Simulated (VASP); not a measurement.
# Ru (Im-3m) in VASP: relaxation of cell and atoms with PBE

Aim: the relaxation of cell and atoms of Ru with PBE.

All numbers are computed with VASP 6.6.1; they aren't measurements. Logs are shortened: lines on timing, memory, paths and dates and some standing lists are left out, and cuts for length are marked.

## 1. The cell of the first run

Symmetry: Im-3m, No. 229, cubic system. Conventional cell: a = 3.020 Å, b = 3.020 Å, c = 3.020 Å, α = 90.00°, β = 90.00°, γ = 90.00°. Within 3.4 Å of Ru (site symmetry m-3m) lie 14 Ru at 2.62 to 3.02 Å.

This isn't the form of Ru at room conditions, which is hcp.

## 2. Relaxation of cell and atoms, PBE

INCAR

```
SYSTEM = Ru
PREC = Accurate
ENCUT = 500
EDIFF = 1E-7
ISMEAR = -1
SIGMA = 0.05
LREAL = .FALSE.
LASPH = .TRUE.
NELM = 120
ALGO = Normal
ISIF = 3
LWAVE = .FALSE.
LCHARG = .FALSE.
GGA = PE
IBRION = 2
NSW = 60
EDIFFG = -0.005
GGA_COMPAT = .FALSE.
NELMIN = 4
```

KPOINTS

```
regular mesh
0
G
  20 20 20
  0 0 0
```

POSCAR

```
Ru
1.0
   -1.5098609582      1.5098609582      1.5098609582
    1.5098609582     -1.5098609582      1.5098609582
    1.5098609582      1.5098609582     -1.5098609582
Ru
1
Direct
    0.0000000000      0.0000000000      0.0000000000
```

Potentials or basis: VASP PAW PBE potentials, release 64 (Ru_pv).

Run with:

```bash
> cat potpaw_PBE.64/Ru_pv/POTCAR > POTCAR
> mpirun -np 1 vasp_std > vasp.out
```

OUTCAR:

```text
SYSTEM = Ru
   PREC = Accurate
   ENCUT = 500
   EDIFF = 1E-7
   ISMEAR = -1
   LREAL = .FALSE.
   LASPH = .TRUE.
   NELM = 120
   ISIF = 3
   GGA = PE
   IBRION = 2
   NSW = 60
   EDIFFG = -0.005
   NELMIN = 4

 ion  position               nearest neighbor table
   1  0.000  0.000  0.000-

  LATTYP: Found a body centered cubic cell.
 ALAT       =     3.0197219164

  Lattice vectors:

 A1 = (  -1.5098609582,   1.5098609582,   1.5098609582)
 A2 = (   1.5098609582,  -1.5098609582,   1.5098609582)
 A3 = (   1.5098609582,   1.5098609582,  -1.5098609582)

Analysis of symmetry for initial positions (statically):
=====================================================================
 Subroutine PRICEL returns:
 Original cell was already a primitive cell.

 Routine SETGRP: Setting up the symmetry group for a
 body centered cubic supercell.

 Subroutine GETGRP returns: Found 48 space group operations
 (whereof 48 operations were pure point group operations)
 out of a pool of 48 trial point group operations.

The static configuration has the point symmetry O_h .

Analysis of symmetry for dynamics (positions and initial velocities):
=====================================================================
 Subroutine PRICEL returns:
 Original cell was already a primitive cell.

 Routine SETGRP: Setting up the symmetry group for a
 body centered cubic supercell.

 Subroutine GETGRP returns: Found 48 space group operations
 (whereof 48 operations were pure point group operations)
 out of a pool of 48 trial point group operations.

The dynamic configuration has the point symmetry O_h .

 Subroutine INISYM returns: Found 48 space group operations
 (whereof 48 operations are pure point group operations),
 and found     1 'primitive' translations

----------------------------------------------------------------------------------------

                                     Primitive cell

  volume of cell :      13.7680

  direct lattice vectors                    reciprocal lattice vectors
    -1.509860958  1.509860958  1.509860958     0.000000000  0.331156321  0.331156321
     1.509860958 -1.509860958  1.509860958     0.331156321  0.000000000  0.331156321
     1.509860958  1.509860958 -1.509860958     0.331156321  0.331156321  0.000000000

  length of vectors
     2.615155892  2.615155892  2.615155892     0.468325760  0.468325760  0.468325760

  position of ions in fractional coordinates (direct lattice)
     0.000000000  0.000000000  0.000000000

  ion indices of the primitive-cell ions
   primitive index   ion index
                 1           1

----------------------------------------------------------------------------------------

 KPOINTS: regular mesh

Automatic generation of k-mesh.
 Grid dimensions read from file:
 generate k-points for:   20   20   20

 Generating k-lattice:

  Cartesian coordinates                     Fractional coordinates (reciprocal lattice)
     0.000000000  0.016557816  0.016557816     0.050000000  0.000000000  0.000000000
     0.016557816  0.000000000  0.016557816     0.000000000  0.050000000  0.000000000
     0.016557816  0.016557816  0.000000000     0.000000000  0.000000000  0.050000000

  Length of vectors
     0.023416288  0.023416288  0.023416288

  Shift w.r.t. Gamma in fractional coordinates (k-lattice)
     0.000000000  0.000000000  0.000000000

 Subroutine IBZKPT returns following result:
 ===========================================

 Found    256 irreducible k-points:

 Following reciprocal coordinates:
            Coordinates               Weight
  0.000000  0.000000  0.000000      1.000000
  0.050000  0.000000  0.000000     12.000000
  0.100000  0.000000  0.000000     12.000000
  0.150000  0.000000  0.000000     12.000000
  0.200000  0.000000  0.000000     12.000000
  0.250000  0.000000  0.000000     12.000000
[... 16 lines left out ...]
  0.200000  0.100000 -0.000000     48.000000
  0.250000  0.100000  0.000000     48.000000
 [... further k-points ...]
   k-points           NKPTS =    256   k-points in BZ     NKDIM =    256   number of bands    NBANDS=     11
   number of dos      NEDOS =    301   number of ions     NIONS =      1
   total plane-waves  NPLWV =   8000
   dimension x,y,z NGX =    20 NGY =   20 NGZ =   20
   dimension x,y,z NGXF=    40 NGYF=   40 NGZF=   40
   ions per type =               1
   NGX,Y,Z   is equivalent  to a cutoff of  12.71, 12.71, 12.71 a.u.
   NGXF,Y,Z  is equivalent  to a cutoff of  25.43, 25.43, 25.43 a.u.
 SYSTEM =  Ru
   PREC   = accura    normal or accurate (medium, high low for compatibility)
   ISTART =      0    job   : 0-new  1-cont  2-samecut
   ICHARG =      2    charge: 1-file 2-atom 10-const
   ISPIN  =      1    spin polarized calculation?
   LNONCOLLINEAR =      F non collinear calculations
   LSORBIT =      F    spin-orbit coupling
   LASPH  =      T    aspherical Exc in radial PAW
   ENCUT  =  500.0 eV  36.75 Ry    6.06 a.u.   4.77  4.77  4.77*2*pi/ulx,y,z
   NELM   =    120;   NELMIN=  4; NELMDL= -5     # of ELM steps
   EDIFF  = 0.1E-06   stopping-criterion for ELM
   LREAL  =      F    real-space projection
   EDIFFG = -.5E-02   stopping-criterion for IOM
   NSW    =     60    number of steps for IOM
   IBRION =      2    ionic relax: 0-MD 1-quasi-New 2-CG
   NFREE  =      1    steps in history (QN), initial steepest desc. (CG)
   ISIF   =      3    stress and relaxation
   ISYM   =      2    0-nonsym 1-usesym 2-fastsym
   POTIM  = 0.5000    time-step for ionic-motion
   TEBEG  =    0.0;   TEEND  =   0.0 temperature during run
   PSTRESS=    0.0 pullay stress
   NELECT =      14.0000    total number of electrons
   NUPDOWN=      -1.0000    fix difference up-down
   EMIN   =  10.00;   EMAX   =-10.00  energy-range for DOS
   EFERMI =   0.00;   METHOD = LEGACY
   ISMEAR =    -1;   SIGMA  =   0.05  broadening in eV -4-tet -1-fermi 0-gaus
   EFERMI_NEDOS =   21; number of points for ismear=-14 and -15
   IALGO  =     38    algorithm
   IMIX   =      4    mixing-type and parameters
     AMIX     =   0.40;   BMIX     =  1.00
     AMIX_MAG =   1.60;   BMIX_MAG =  1.00
  volume/ion in A,a.u.               =      13.77        92.91
  Fermi-wavevector in a.u.,A,eV,Ry     =   1.646243  3.110948 36.873358  2.710115
  Thomas-Fermi vector in A             =   2.735904
   LORBIT       =      0    0 simple, 1 ext, 2 COOP (PROOUT), +10 PAW based schemes
   GGA     = PE    functional components
   LHFCALC =     F    Hartree Fock is set to
   AEXX    =    0.0000 exact exchange contribution
   IVDW    =     0    specifies the selected vdW correction
   LEPSILON=     F    determine dielectric tensor
   LRPA    =     F    only Hartree local field effects (RPA)
 conjugate gradient relaxation of ions
 non-spin polarized calculation
  energy-cutoff  :      500.00
  volume of cell :       13.77
 maximum number of plane-waves:       370
   NGX =  9   NGY =  9   NGZ =  9

--------------------------------------- Ionic step        1  -------------------------------------------

 number of electron      13.9999996 magnetization

 Free energy of the ion-electron system (eV)
  ---------------------------------------------------
  ext. energy  EPLUGINS =         0.00000000
  ---------------------------------------------------
  free energy    TOTEN  =        -8.59918057 eV

  energy without entropy =       -8.58247013  energy(sigma->0) =       -8.59082535

------------------------ aborting loop because EDIFF is reached ----------------------------------------

  FORCE on cell =-STRESS in cart. coord.  units (eV):
  Direction    XX          YY          ZZ          XY          YZ          ZX
  --------------------------------------------------------------------------------------
  -------------------------------------------------------------------------------------
  Total        0.8677572      0.8677572      0.8677572     -0.0000000     -0.0000000      0.0000000
  in kB      100.9806055    100.9806055    100.9806055     -0.0000000     -0.0000000      0.0000000
  external PRESSURE =     100.9806055 kB  Pullay stress =       0.0000000 kB
[... 86 lines left out ...]
  FREE ENERGIE OF THE ION-ELECTRON SYSTEM (eV)
  ---------------------------------------------------
  free  energy   TOTEN  =        -8.6133030081 eV

  energy  without entropy=       -8.5957169739  energy(sigma->0) =       -8.60450999

[... ionic steps 4 to 13 ...]

--------------------------------------- Ionic step       14  -------------------------------------------

 number of electron      14.0000004 magnetization

------------------------ aborting loop because EDIFF is reached ----------------------------------------

  FORCE on cell =-STRESS in cart. coord.  units (eV):
  Direction    XX          YY          ZZ          XY          YZ          ZX
  --------------------------------------------------------------------------------------
  -------------------------------------------------------------------------------------
  Total        0.0073483      0.0073483      0.0073483     -0.0000000      0.0000000      0.0000000
  in kB        0.8274510      0.8274510      0.8274510     -0.0000000      0.0000000      0.0000000
  external PRESSURE =       0.8274510 kB  Pullay stress =       0.0000000 kB
[... 55 lines left out ...]
  energy  without entropy=       -8.5957713760  energy(sigma->0) =       -8.60454606

--------------------------------------- Ionic step       16  -------------------------------------------

 number of electron      14.0000005 magnetization

 Free energy of the ion-electron system (eV)
  ---------------------------------------------------
  ext. energy  EPLUGINS =         0.00000000
  ---------------------------------------------------
  free energy    TOTEN  =        -8.61332113 eV

  energy without entropy =       -8.59576799  energy(sigma->0) =       -8.60454456

 E-fermi :  12.1512     XC(G=0): -13.8179

 val. band max:       12.1446207225   @ k =   0.4000   0.1500   0.0500
 cond. band min:      12.1612930620   @ k =   0.3000   0.3000   0.0000
 fundamental gap:      0.0166723395
 Fermi energy:        12.1512487997

 k-point     1 :       0.0000    0.0000    0.0000
  band No.  band energies     occupation
      1     -30.4005      2.00000
      2     -30.4005      2.00000
      3     -30.4005      2.00000
      4       4.2920      2.00000
      5       9.4274      2.00000
      6       9.4274      2.00000
      7       9.4274      2.00000
      8      12.0669      1.68785
      9      12.0669      1.68785
     10      22.7200      0.00000
     11      29.2883      0.00000
[... 309 lines left out ...]
 k-point    24 :       0.2500    0.1000    0.0000
  band No.  band energies     occupation
      1     -31.0261      2.00000
      2     -30.6104      2.00000
      3     -30.4346      2.00000
      4       6.7195      2.00000
      5       8.3035      2.00000
      6       9.5144      2.00000
      7      11.5601      1.99999
      8      12.4258      0.00821
      9      12.9834      0.00000
     10      22.7198      0.00000
     11      26.8898      0.00000

 [... further k-points ...]
[... 5 lines left out ...]
  --------------------------------------------------------------------------------------
  -------------------------------------------------------------------------------------
  Total        0.0017191      0.0017191      0.0017191     -0.0000000      0.0000000      0.0000000
  in kB        0.1935412      0.1935412      0.1935412     -0.0000000      0.0000000      0.0000000
  external PRESSURE =       0.1935412 kB  Pullay stress =       0.0000000 kB
[... 16 lines left out ...]
  FREE ENERGIE OF THE ION-ELECTRON SYSTEM (eV)
  ---------------------------------------------------
  free  energy   TOTEN  =        -8.6133211286 eV

  energy  without entropy=       -8.5957679940  energy(sigma->0) =       -8.60454456

 reached required accuracy - stopping structural energy minimisation
```

Wall time 4.1 min (1 thread of Intel Xeon 8481C, shared host); peak memory 0.17 GiB.

What came out:

```
Free energy                           : -8.6133 eV
Relaxed volume                        : 14.23 Å³/atom
Relaxed cell                          : a = 2.644 Å, b = 2.644 Å, c = 2.644 Å, α = 109.47°, β = 109.47°, γ = 109.47°
Space group after relaxing (to 0.1 Å) : Im-3m (No. 229)
Energy gained by relaxing             : 14.1 meV/atom
Ionic steps                           : 16
Pressure after relaxing               : 0.0 GPa
Band gap on the k mesh                : zero (bands 7 and 8 overlap by 3.45 eV)
```

The path:
| step | energy change (eV) | largest force (eV/Å) | pressure (GPa) | volume (Å³) |
| --- | --- | --- | --- | --- |
| 1 | 0.0000 | 0.0000 | 10.10 | 13.77 |
| 2 | 0.0784 | 0.0000 | -20.26 | 15.57 |
| 3 | -0.0141 | 0.0000 | -0.27 | 14.25 |
| 4 | -0.0141 | 0.0000 | -0.07 | 14.24 |
| 5 | -0.0141 | 0.0000 | 0.12 | 14.23 |
| 6 | -0.0141 | 0.0000 | 0.12 | 14.23 |
| 7 | -0.0141 | 0.0000 | 0.10 | 14.23 |
| 8 | -0.0141 | 0.0000 | 0.10 | 14.23 |
| 9 | -0.0141 | 0.0000 | 0.10 | 14.23 |
| 10 | -0.0141 | 0.0000 | 0.10 | 14.23 |
| 11 | -0.0141 | 0.0000 | 0.10 | 14.23 |
| 12 | -0.0141 | 0.0000 | 0.10 | 14.23 |
| 13 | -0.0141 | 0.0000 | 0.09 | 14.23 |
| 14 | -0.0141 | 0.0000 | 0.08 | 14.23 |
| 15 | -0.0141 | 0.0000 | 0.06 | 14.23 |
| 16 | -0.0141 | 0.0000 | 0.02 | 14.23 |

Final structure:
```
Ru
1.0
    -1.52662    1.52662    1.52662
     1.52662   -1.52662    1.52662
     1.52662    1.52662   -1.52662
Ru
1
Direct
  0.00000 0.00000 0.00000
```

Levels at points of the mesh, in eV from the Fermi level:
| k point | band 4 | band 5 | band 6 | band 7 | band 8 | band 9 | band 10 | band 11 |
| --- | --- | --- | --- | --- | --- | --- | --- | --- |
| (0.00, 0.00, 0.00) | -7.86 | -2.72 | -2.72 | -2.72 | -0.08 | -0.08 | 10.57 | 17.14 |
| (0.50, 0.00, 0.00) | -6.01 | -4.43 | -0.11 | 0.36 | 1.18 | 2.35 | 9.99 | 10.57 |
| (0.50, 0.50, 0.50) | -6.08 | -6.08 | 1.76 | 1.76 | 1.76 | 9.23 | 9.23 | 9.23 |
